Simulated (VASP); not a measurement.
The system is As3I.

```
CELL_PARAMETERS angstrom
4.98387 0.00000 0.00000
0.00000 4.98387 0.00000
0.00000 0.00000 3.61046
ATOMIC_POSITIONS crystal
As 0.00000 0.50000 0.50000
As 0.50000 0.00000 0.50000
As 0.50000 0.50000 0.00000
I 0.00000 0.00000 0.00000
```

| Quantity | Value |
| --- | --- |
| Program | VASP 6.6.1 |
| Task | relaxation of cell and atoms |
| Functional | PBE |
| Potentials or basis | VASP PAW PBE potentials, release 64 (As, I) |
| Cutoff | 600 eV |
| k mesh | 10 × 10 × 14 |
| Occupations | gaussian, width 0.1 eV |
| Spin | no spin polarisation |

At the start: pressure -0.0 GPa; volume 22.42 Å³/atom.

Question: Where does the relaxation end?

Answer: Over 7 steps the energy falls by 4.8 meV/atom and the volume is 22.48 Å³/atom (+0.2 %); space group P4/mmm (No. 123, to 0.1 Å) before and after.

The path:
```
step  energy change (eV)  largest force (eV/Å)  pressure (GPa)  volume (Å³)
   1              0.0000                0.0000           -0.05        89.68
   2             -0.0081                0.0000            0.04        89.59
   3             -0.0164                0.0000            0.26        89.37
   4             -0.0175                0.0000            0.38        89.26
   5             -0.0179                0.0000            0.51        89.14
   6             -0.0177                0.0000           -0.57        90.73
   7             -0.0191                0.0000           -0.01        89.90
```

Final structure:
```
As I
1.0
     5.10345    0.00000    0.00000
     0.00000    5.10345    0.00000
     0.00000    0.00000    3.45181
As I
3 1
Direct
  0.00000 0.50000 0.50000
  0.50000 0.00000 0.50000
  0.50000 0.50000 0.00000
  0.00000 0.00000 0.00000
```

Time and hardware: the PBE cell relaxation behind this (4 atoms in its input) needed 11 min on one MPI rank of Intel Xeon Platinum 8488C (Sapphire Rapids). The command was `mpirun -np 1 vasp_std > vasp.out`. The host was shared with other jobs.
